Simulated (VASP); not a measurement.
# GaN (F-43m) in VASP: further runs

The runs below take GaN through single point, with B3LYP, LDA, r2SCAN, BHLYP.

All numbers are computed with VASP 6.6.1; they aren't measurements. Logs are shortened: lines on timing, memory, paths and dates and some standing lists are left out, and cuts for length are marked.

### 1 The cell of the first run

It takes space group F-43m (No. 216, cubic). Conventional cell: a = 4.507 Å, b = 4.507 Å, c = 4.507 Å, α = 90.00°, β = 90.00°, γ = 90.00°. Ga (site symmetry -43m) has 4 N at 1.95 Å within 2.6 Å. Within 2.6 Å of N (site symmetry -43m) lie 4 Ga at 1.95 Å.

### 2 Single point, B3LYP

File POSCAR:

```
GaN
1.0
    0.0000000000      2.2535006075      2.2535006075
    2.2535006075      0.0000000000      2.2535006075
    2.2535006075      2.2535006075      0.0000000000
Ga N
1 1
Direct
    0.0000000000      0.0000000000      0.0000000000
    0.2500000000      0.2500000000      0.2500000000
```

File INCAR.step1:

```
SYSTEM = GaN
PREC = Accurate
ENCUT = 520
EDIFF = 1E-5
ISMEAR = -1
SIGMA = 0.05
LREAL = .False.
LASPH = .True.
NELM = 60
ALGO = Normal
ISIF = 2
LWAVE = .True.
NBANDS = 16
GGA = PE
```

File INCAR.step2:

```
SYSTEM = GaN
PREC = Accurate
ENCUT = 520
EDIFF = 1E-6
ISMEAR = -1
SIGMA = 0.05
LREAL = .False.
LASPH = .True.
NELM = 60
ALGO = Normal
ISIF = 2
LWAVE = .False.
LCHARG = .True.
GGA = B3
LHFCALC = .True.
AEXX = 0.2
AGGAX = 0.72
AGGAC = 0.81
ALDAC = 0.19
PRECFOCK = Normal
LELF = .True.
LVHAR = .True.
NBANDS = 16
ISTART = 1
```

File KPOINTS:

```
regular mesh
0
Gamma
  5 5 5
  0 0 0
```

Potentials or basis: VASP PAW PBE potentials, release 64 (Ga_d, N).

Command:

```bash
> cat potpaw_PBE.64/Ga_d/POTCAR potpaw_PBE.64/N/POTCAR > POTCAR
> cp INCAR.step1 INCAR
> mpirun -np 1 vasp_std > vasp.out
> cp INCAR.step2 INCAR
> mpirun -np 1 vasp_std > vasp.out
```

OUTCAR:

```text
SYSTEM = GaN
   PREC = Accurate
   ENCUT = 520
   EDIFF = 1E-6
   ISMEAR = -1
   LREAL = .False.
   LASPH = .True.
   NELM = 60
   ISIF = 2
   GGA = B3
   LHFCALC = .True.
   AEXX = 0.2
   PRECFOCK = Normal
   ISTART = 1

 ion  position               nearest neighbor table
   1  0.000  0.000  0.000-   2 1.95   2 1.95   2 1.95   2 1.95
   2  0.250  0.250  0.250-   1 1.95   1 1.95   1 1.95   1 1.95

  LATTYP: Found a face centered cubic cell.
 ALAT       =     4.5070012150

  Lattice vectors:

 A1 = (   0.0000000000,   2.2535006075,   2.2535006075)
 A2 = (   2.2535006075,   0.0000000000,   2.2535006075)
 A3 = (   2.2535006075,   2.2535006075,   0.0000000000)

Analysis of symmetry for initial positions (statically):
=====================================================================
 Subroutine PRICEL returns:
 Original cell was already a primitive cell.

 Routine SETGRP: Setting up the symmetry group for a
 face centered cubic supercell.

 Subroutine GETGRP returns: Found 24 space group operations
 (whereof 24 operations were pure point group operations)
 out of a pool of 48 trial point group operations.

The static configuration has the point symmetry T_d .

Analysis of symmetry for dynamics (positions and initial velocities):
=====================================================================
 Subroutine PRICEL returns:
 Original cell was already a primitive cell.

 Routine SETGRP: Setting up the symmetry group for a
 face centered cubic supercell.

 Subroutine GETGRP returns: Found 24 space group operations
 (whereof 24 operations were pure point group operations)
 out of a pool of 48 trial point group operations.

The dynamic configuration has the point symmetry T_d .

 Subroutine INISYM returns: Found 24 space group operations
 (whereof 24 operations are pure point group operations),
 and found     1 'primitive' translations

----------------------------------------------------------------------------------------

                                     Primitive cell

  volume of cell :      22.8877

  direct lattice vectors                    reciprocal lattice vectors
     0.000000000  2.253500607  2.253500607    -0.221877020  0.221877020  0.221877020
     2.253500607  0.000000000  2.253500607     0.221877020 -0.221877020  0.221877020
     2.253500607  2.253500607  0.000000000     0.221877020  0.221877020 -0.221877020

  length of vectors
     3.186931122  3.186931122  3.186931122     0.384302272  0.384302272  0.384302272

  position of ions in fractional coordinates (direct lattice)
     0.000000000  0.000000000  0.000000000
     0.250000000  0.250000000  0.250000000

  ion indices of the primitive-cell ions
   primitive index   ion index
                 1           1
                 2           2

----------------------------------------------------------------------------------------

 KPOINTS: regular mesh

Automatic generation of k-mesh.
 Grid dimensions read from file:
 generate k-points for:    5    5    5

 Generating k-lattice:

  Cartesian coordinates                     Fractional coordinates (reciprocal lattice)
    -0.044375404  0.044375404  0.044375404     0.200000000  0.000000000  0.000000000
     0.044375404 -0.044375404  0.044375404     0.000000000  0.200000000  0.000000000
     0.044375404  0.044375404 -0.044375404     0.000000000  0.000000000  0.200000000

  Length of vectors
     0.076860454  0.076860454  0.076860454

  Shift w.r.t. Gamma in fractional coordinates (k-lattice)
     0.000000000  0.000000000  0.000000000

 Subroutine IBZKPT returns following result:
 ===========================================

 Found     10 irreducible k-points:

 Following reciprocal coordinates:
            Coordinates               Weight
  0.000000  0.000000  0.000000      1.000000
  0.200000  0.000000  0.000000      8.000000
  0.400000  0.000000  0.000000      8.000000
  0.200000  0.200000  0.000000      6.000000
  0.400000  0.200000  0.000000     24.000000
 -0.400000  0.200000  0.000000     24.000000
 -0.200000  0.200000  0.000000     12.000000
  0.400000  0.400000  0.000000      6.000000
 -0.400000  0.400000  0.000000     12.000000
 -0.400000  0.400000  0.200000     24.000000
   k-points           NKPTS =     10   k-points in BZ     NKDIM =    125   number of bands    NBANDS=     16
   number of dos      NEDOS =    301   number of ions     NIONS =      2
   total plane-waves  NPLWV =  13824
   dimension x,y,z NGX =    24 NGY =   24 NGZ =   24
   dimension x,y,z NGXF=    48 NGYF=   48 NGZF=   48
   ions per type =               1   1
   NGX,Y,Z   is equivalent  to a cutoff of  12.52, 12.52, 12.52 a.u.
   NGXF,Y,Z  is equivalent  to a cutoff of  25.04, 25.04, 25.04 a.u.
 SYSTEM =  GaN
   PREC   = accura    normal or accurate (medium, high low for compatibility)
   ISTART =      1    job   : 0-new  1-cont  2-samecut
   ICHARG =      0    charge: 1-file 2-atom 10-const
   ISPIN  =      1    spin polarized calculation?
   LNONCOLLINEAR =      F non collinear calculations
   LSORBIT =      F    spin-orbit coupling
   LASPH  =      T    aspherical Exc in radial PAW
   ENCUT  =  520.0 eV  38.22 Ry    6.18 a.u.   5.93  5.93  5.93*2*pi/ulx,y,z
   NELM   =     60;   NELMIN=  2; NELMDL=  0     # of ELM steps
   EDIFF  = 0.1E-05   stopping-criterion for ELM
   LREAL  =      F    real-space projection
   EDIFFG = 0.1E-04   stopping-criterion for IOM
   NSW    =      0    number of steps for IOM
   IBRION =     -1    ionic relax: 0-MD 1-quasi-New 2-CG
   NFREE  =      0    steps in history (QN), initial steepest desc. (CG)
   ISIF   =      2    stress and relaxation
   ISYM   =      3    0-nonsym 1-usesym 2-fastsym
   POTIM  = 0.5000    time-step for ionic-motion
   TEBEG  =    0.0;   TEEND  =   0.0 temperature during run
   PSTRESS=    0.0 pullay stress
   NELECT =      18.0000    total number of electrons
   NUPDOWN=      -1.0000    fix difference up-down
   EMIN   =  10.00;   EMAX   =-10.00  energy-range for DOS
   EFERMI =   0.00;   METHOD = LEGACY
   ISMEAR =    -1;   SIGMA  =   0.05  broadening in eV -4-tet -1-fermi 0-gaus
   EFERMI_NEDOS =   21; number of points for ismear=-14 and -15
   IALGO  =     38    algorithm
   IMIX   =      1    mixing-type and parameters
     AMIX     =   0.40;   BMIX     =  1.00
     AMIX_MAG =   1.60;   BMIX_MAG =  1.00
  volume/ion in A,a.u.               =      11.44        77.23
  Fermi-wavevector in a.u.,A,eV,Ry     =   1.511117  2.855596 31.068543  2.283473
  Thomas-Fermi vector in A             =   2.621216
   LORBIT       =      0    0 simple, 1 ext, 2 COOP (PROOUT), +10 PAW based schemes
   GGA     = B3    functional components
   LHFCALC =     T    Hartree Fock is set to
   PRECFOCK=normal    Normal, Fast or Accurate (Low or Medium for compatibility)
   ENCUT4O =  -1.0   cutoff for four orbital integrals eV
   NKREDX  =     1    reduce k-point grid by
   NKREDY  =     1    reduce k-point grid by
   NKREDZ  =     1    reduce k-point grid by
   AEXX    =    0.2000 exact exchange contribution
   HFSCREEN=    0.0000 screening length (either q_TF or 0.3 A-1)
   HFSCREENC=   0.0000 screening length for correlation (either q_TF or 0.3 A-1)
   ENCUTFOCK=  -1.0 apply spherical cutoff to Coloumb kernel
   IVDW    =     0    specifies the selected vdW correction
   LEPSILON=     F    determine dielectric tensor
   LRPA    =     F    only Hartree local field effects (RPA)
 non-spin polarized calculation
  energy-cutoff  :      520.00
  volume of cell :       22.89
 maximum number of plane-waves:       629
  NGX = 18; NGY = 18; NGZ = 18

 number of electron      18.0000004 magnetization

 Free energy of the ion-electron system (eV)
  ---------------------------------------------------
  ext. energy  EPLUGINS =         0.00000000
  ---------------------------------------------------
  free energy    TOTEN  =       -13.97900344 eV

  energy without entropy =      -13.97900344  energy(sigma->0) =      -13.97900344

 E-fermi :   5.5548     XC(G=0):  -9.3192

 val. band max:        4.5088973739   @ k =   0.0000   0.0000   0.0000
 cond. band min:       7.9360454469   @ k =   0.0000   0.0000   0.0000
 fundamental gap:      3.4271480730
 Fermi energy:         5.5548131934

 k-point     1 :       0.0000    0.0000    0.0000
  band No.  band energies     occupation
      1     -12.5635      2.00000
      2     -10.7773      2.00000
      3     -10.7773      2.00000
      4     -10.7773      2.00000
      5     -10.4657      2.00000
      6     -10.4657      2.00000
[... 8 lines left out ...]
     15      25.5260      0.00000
     16      25.5260      0.00000

 k-point     2 :       0.2000    0.0000    0.0000
  band No.  band energies     occupation
      1     -12.2511      2.00000
      2     -10.7345      2.00000
      3     -10.7345      2.00000
      4     -10.4663      2.00000
      5     -10.4661      2.00000
      6     -10.4661      2.00000
[... 8 lines left out ...]
     15      23.3737      0.00000
     16      23.3737      0.00000

 k-point     3 :       0.4000    0.0000    0.0000
  band No.  band energies     occupation
      1     -12.0063      2.00000
      2     -10.6943      2.00000
      3     -10.6943      2.00000
      4     -10.4350      2.00000
      5     -10.4350      2.00000
      6      -9.1936      2.00000
[... 8 lines left out ...]
     15      25.3890      0.00000
     16      25.3890      0.00000

 k-point     4 :       0.2000    0.2000    0.0000
  band No.  band energies     occupation
      1     -12.1647      2.00000
      2     -10.6864      2.00000
      3     -10.6864      2.00000
      4     -10.5718      2.00000
      5     -10.4412      2.00000
      6     -10.3385      2.00000
[... 8 lines left out ...]
     15      27.5165      0.00000
     16      28.2671      0.00000
[... 58 lines left out ...]
 k-point     8 :       0.4000    0.4000    0.0000
  band No.  band energies     occupation
      1     -11.9189      2.00000
      2     -10.6530      2.00000
      3     -10.5236      2.00000
      4     -10.5236      2.00000
      5     -10.4014      2.00000
      6      -8.7284      2.00000
[... 8 lines left out ...]
     15      29.0282      0.00000
     16      30.2679      0.00000

 k-point     9 :      -0.4000    0.4000    0.0000
  band No.  band energies     occupation
      1     -11.9043      2.00000
      2     -10.6503      2.00000
      3     -10.5318      2.00000
      4     -10.5216      2.00000
      5     -10.4195      2.00000
      6      -8.1233      2.00000
[... 8 lines left out ...]
     15      28.3938      0.00000
     16      29.6905      0.00000

 k-point    10 :      -0.4000    0.4000    0.2000
  band No.  band energies     occupation
      1     -11.9080      2.00000
      2     -10.6379      2.00000
      3     -10.6057      2.00000
      4     -10.4967      2.00000
      5     -10.4403      2.00000
      6      -8.3122      2.00000
[... 8 lines left out ...]
     15      26.1797      0.00000
     16      30.0850      0.00000

------------------------ aborting loop because EDIFF is reached ----------------------------------------

  FORCE on cell =-STRESS in cart. coord.  units (eV):
  Direction    XX          YY          ZZ          XY          YZ          ZX
  --------------------------------------------------------------------------------------
  -------------------------------------------------------------------------------------
  Total        0.7482682      0.7482682      0.7482682      0.0000000      0.0000000      0.0000000
  in kB       52.3799210     52.3799210     52.3799210      0.0000000      0.0000000      0.0000000
  external PRESSURE =      52.3799210 kB  Pullay stress =       0.0000000 kB

 VOLUME and BASIS-vectors are now :
 -----------------------------------------------------------------------------
  energy-cutoff  :      520.00
  volume of cell :       22.89
      direct lattice vectors                 reciprocal lattice vectors
     0.000000000  2.253500607  2.253500607    -0.221877020  0.221877020  0.221877020
     2.253500607  0.000000000  2.253500607     0.221877020 -0.221877020  0.221877020
     2.253500607  2.253500607  0.000000000     0.221877020  0.221877020 -0.221877020

 POSITION                                       TOTAL-FORCE (eV/Angst)
 -----------------------------------------------------------------------------------
      0.00000      0.00000      0.00000         0.000000     -0.000000      0.000000
      1.12675      1.12675      1.12675        -0.000000      0.000000     -0.000000
 -----------------------------------------------------------------------------------
    total drift:                                0.000009      0.000018      0.000005

  FREE ENERGIE OF THE ION-ELECTRON SYSTEM (eV)
  ---------------------------------------------------
  free  energy   TOTEN  =       -13.9790034355 eV

  energy  without entropy=      -13.9790034355  energy(sigma->0) =      -13.97900344
```

Wall time 6.1 min (1 thread of AMD EPYC 7R13 (Zen 3), shared host); peak memory 0.12 GiB.

What came out:

- Free energy: -13.9790 eV
- Pressure: 5.2 GPa
- Band gap on the k mesh: 3.43 eV

Caveat: the k points lie up to 0.48 Å⁻¹ apart; the PAW data sets were made with another functional, which shifts forces and pressure a little.

[end of part 1 of 2]
